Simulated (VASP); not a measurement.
# Al4B3P in VASP: notebook, part 2 of 2

VASP 6.6.1. Earlier steps stand in the parts before.

### Step 3. Single point, PBE

This run uses another cell than the first one, of 13.11 Å³/atom.

Contents of INCAR:

```
ALGO     = Normal         # electronic algorithm
EDIFF    = 1E-6           # SCF threshold, eV
ENCUT    = 500            # plane-wave cutoff, eV
GGA      = PE             # functional
GGA_COMPAT= False        
ISIF     = 2              # what is computed and relaxed
ISMEAR   = 0              # smearing method
LASPH    = True           # aspherical terms in the spheres
LCHARG   = True           # write CHGCAR
LELF     = True           # ELF
LREAL    = False          # projectors in reciprocal space
LVHAR    = True         
LWAVE    = False          # write WAVECAR
NBANDS   = 23             # bands
NELM     = 120            # most SCF steps
PREC     = Accurate       # precision mode
SIGMA    = 0.2            # smearing width, eV
```

Contents of KPOINTS:

```
k-points
0
Gamma
  4 4 3
```

Contents of POSCAR:

```
Al4B3P
1.0
    3.0704314457     -3.1284965152      0.0000000000
    3.0704314457      3.1284965152      0.0000000000
    0.0000000000      0.0000000000      5.4603014679
Al B P
4 3 1
Direct
    0.0000000000      0.5000000000      0.7385215747
    0.5000000000      0.0000000000      0.2614784253
    0.0000000000      0.5000000000      0.2614784253
    0.5000000000      0.0000000000      0.7385215747
    0.1376324710      0.1376324710      0.0000000000
    0.8623675290      0.8623675290      0.0000000000
    0.5000000000      0.5000000000      0.5000000000
    0.5000000000      0.5000000000      0.0000000000
```

Potentials or basis: VASP PAW PBE potentials, release 64 (Al, B, P).

On the command line:

```
> cat potpaw_PBE.64/Al/POTCAR potpaw_PBE.64/B/POTCAR potpaw_PBE.64/P/POTCAR > POTCAR
> mpirun -np 1 vasp_std > vasp.out
```

OUTCAR:

```text
EDIFF = 1E-6
   ENCUT = 500
   GGA = PE
   ISIF = 2
   ISMEAR = 0
   LASPH = True
   LREAL = False
   NELM = 120
   PREC = Accurate

 ion  position               nearest neighbor table
   1  0.000  0.500  0.739-   5 2.23   6 2.23   7 2.55   7 2.55   3 2.60   8 2.62   8 2.62   3 2.86
                             4 3.07   4 3.07   4 3.13   4 3.13
   2  0.500  0.000  0.261-   5 2.23   6 2.23   7 2.55   7 2.55   4 2.60   8 2.62   8 2.62   4 2.86
                             3 3.07   3 3.07   3 3.13   3 3.13
   3  0.000  0.500  0.261-   5 2.23   6 2.23   7 2.55   7 2.55   1 2.60   8 2.62   8 2.62   1 2.86
                             2 3.07   2 3.07   2 3.13   2 3.13
   4  0.500  0.000  0.739-   5 2.23   6 2.23   7 2.55   7 2.55   2 2.60   8 2.62   8 2.62   2 2.86
                             1 3.07   1 3.07   1 3.13   1 3.13
   5  0.138  0.138  0.000-   6 1.69   8 2.23   3 2.23   4 2.23   1 2.23   2 2.23
   6  0.862  0.862  0.000-   5 1.69   8 2.23   3 2.23   4 2.23   1 2.23   2 2.23
   7  0.500  0.500  0.500-   1 2.55   2 2.55   3 2.55   4 2.55   2 2.55   4 2.55   1 2.55   3 2.55

   8  0.500  0.500  0.000-   5 2.23   6 2.23   3 2.62   4 2.62   1 2.62   2 2.62   2 2.62   4 2.62
                             1 2.62   3 2.62
[... 196 lines left out ...]
      1      -6.5071      2.00000
      2      -0.8213      2.00000
      3      -0.3492      2.00000
      4      -0.2665      2.00000
      5      -0.2469      2.00000
      6       2.1525      2.00000
[... 353 lines left out ...]
     22      12.6916      0.00000
     23      13.0429      0.00000

------------------------ aborting loop because EDIFF is reached ----------------------------------------

  FORCE on cell =-STRESS in cart. coord.  units (eV):
  Direction    XX          YY          ZZ          XY          YZ          ZX
  --------------------------------------------------------------------------------------
  -------------------------------------------------------------------------------------
  Total        0.0359780     -0.0124436      0.2626576      0.0000000      0.0000000      0.0000000
  in kB        0.5494980     -0.1900532      4.0116107      0.0000000      0.0000000      0.0000000
  external PRESSURE =       1.4570185 kB  Pullay stress =       0.0000000 kB

 VOLUME and BASIS-vectors are now :
 -----------------------------------------------------------------------------
  energy-cutoff  :      500.00
  volume of cell :      104.90
      direct lattice vectors                 reciprocal lattice vectors
     3.070431446 -3.128496515  0.000000000     0.162843564 -0.159821179  0.000000000
     3.070431446  3.128496515  0.000000000     0.162843564  0.159821179  0.000000000
     0.000000000  0.000000000  5.460301468     0.000000000  0.000000000  0.183140071

 POSITION                                       TOTAL-FORCE (eV/Angst)
 -----------------------------------------------------------------------------------
      1.53522      1.56425      4.03255        -0.000000     -0.000000     -0.017432
      1.53522     -1.56425      1.42775         0.000000     -0.000000      0.017432
      1.53522      1.56425      1.42775         0.000000      0.000000      0.017432
      1.53522     -1.56425      4.03255         0.000000      0.000000     -0.017432
      0.84518      0.00000      0.00000        -0.035442     -0.000000      0.000000
      5.29568      0.00000      0.00000         0.035442     -0.000000      0.000000
      3.07043      0.00000      2.73015         0.000000     -0.000000      0.000000
      3.07043      0.00000      0.00000         0.000000     -0.000000      0.000000
 -----------------------------------------------------------------------------------
    total drift:                               -0.000000     -0.000000      0.000000

  FREE ENERGIE OF THE ION-ELECTRON SYSTEM (eV)
  ---------------------------------------------------
  free  energy   TOTEN  =       -36.1833486805 eV

  energy  without entropy=      -36.1600344615  energy(sigma->0) =      -36.17169157
```

OSZICAR:

```text
N       E                     dE             d eps       ncg     rms          rms(c)
DAV:   1     0.356485575209E+02    0.35649E+02   -0.99717E+03   644   0.921E+02
DAV:   2    -0.355434326495E+02   -0.71192E+02   -0.67335E+02   810   0.139E+02
DAV:   3    -0.393872641162E+02   -0.38438E+01   -0.37938E+01   849   0.289E+01
DAV:   4    -0.394354004206E+02   -0.48136E-01   -0.48100E-01   778   0.370E+00
DAV:   5    -0.394363363165E+02   -0.93590E-03   -0.93578E-03   865   0.533E-01    0.961E+00
DAV:   6    -0.362173362557E+02    0.32190E+01   -0.10005E+01   742   0.142E+01    0.433E+00
DAV:   7    -0.362050016291E+02    0.12335E-01   -0.17375E+00   820   0.570E+00    0.231E+00
DAV:   8    -0.361875230562E+02    0.17479E-01   -0.58325E-02   779   0.125E+00    0.104E+00
DAV:   9    -0.361834241338E+02    0.40989E-02   -0.10693E-02   785   0.550E-01    0.167E-01
DAV:  10    -0.361833280023E+02    0.96131E-04   -0.92705E-04   778   0.154E-01    0.647E-02
DAV:  11    -0.361833421417E+02   -0.14139E-04   -0.18440E-04   784   0.612E-02    0.275E-02
DAV:  12    -0.361833467167E+02   -0.45750E-05   -0.20279E-05   813   0.236E-02    0.881E-03
DAV:  13    -0.361833484131E+02   -0.16964E-05   -0.40511E-06   770   0.100E-02    0.431E-03
DAV:  14    -0.361833486805E+02   -0.26736E-06   -0.30790E-07   476   0.283E-03
   1 F= -.36183349E+02 E0= -.36171692E+02  d E =-.233142E-01
```

Run time: 22 s. Hardware: 1 thread of Intel Xeon (Emerald Rapids), shared host; peak memory 0.2 GiB.

Results:

- Free energy: -36.1833 eV
- Pressure: 0.1 GPa
- Largest force: 0.035 eV/Å
- Band gap on the k mesh: zero (bands 13 and 14 overlap by 1.96 eV)

Forces on the atoms (eV/Å):
```
Al   0.000  0.000 -0.017
Al   0.000  0.000  0.017
Al   0.000  0.000  0.017
Al   0.000  0.000 -0.017
B   -0.035  0.000  0.000
B    0.035  0.000  0.000
B    0.000  0.000  0.000
P    0.000  0.000  0.000
```

Levels at points of the mesh, in eV from the Fermi level:
| k point | band 10 | band 11 | band 12 | band 13 | band 14 | band 15 | band 16 | band 17 |
| --- | --- | --- | --- | --- | --- | --- | --- | --- |
| (0.00, 0.00, 0.00) | -1.73 | -1.55 | -1.36 | -1.35 | -1.08 | 0.21 | 0.53 | 0.76 |
| (0.50, 0.00, 0.00) | -4.03 | -1.40 | 0.00 | 0.27 | 0.80 | 1.01 | 2.18 | 2.46 |
| (0.50, 0.50, 0.00) | -3.59 | -2.36 | -1.36 | 0.51 | 1.11 | 1.69 | 2.20 | 3.64 |

Caveat: the k points lie up to 0.38 Å⁻¹ apart, too coarse for converged energies and pressures of a metal.
